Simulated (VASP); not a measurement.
Runs of VASP 6.6.1 on YN. The structure is that of space group Fm-3m (No. 225), or close to it. The cells are those of the table. 

```tsv
cell	gap on the mesh (eV)	pressure (GPa)
a = 3.581 Å, angles 60.0°, 2 atoms	0.35	-12.6
a = 3.398 Å, angles 60.0°, 2 atoms	(b)	10.9
a = 3.537 Å, angles 60.0°, 2 atoms	0.30	-8.4
a = 3.434 Å, angles 60.0°, 2 atoms	0.15	4.9
a = 3.503 Å, angles 60.0°, 2 atoms	0.26	-4.6
a = 3.362 Å, angles 60.0°, 2 atoms	0.03	18.0
a = 3.449 Å, angles 60.0°, 2 atoms	0.18	(a)
a = 3.324 Å, angles 60.0°, 2 atoms	none	26.2
```

Alike in all rows: level PBE; potentials or basis VASP PAW PBE potentials, release 64 (Y_sv, N); no spin polarisation; k mesh 12 × 12 × 12; cutoff (eV) 600; smearing gaussian 0.01 eV.

Task: Fill in the values left out.

Result: (a) 2.7; (b) 0.10.

Caveats: semilocal functionals underestimate gaps, and a narrow one can read as zero; the cell stands under pressure (at least some runs); the cell stands under tension (at least some runs).

A k mesh can miss the band edges, and the runs leave out spin-orbit coupling on Y.

A gap of «none» marks levels without a gap at the run's occupations.

Cost: 7 timed runs behind this (PBE single point; inputs of 2 atoms) took 16 to 22 s of wall time each (median 17 s), on one MPI rank of Intel Xeon 6975P-C (Granite Rapids). Launch command: `mpirun -np 1 vasp_std > vasp.out`. The hosts were shared with other jobs, which can slow a run.
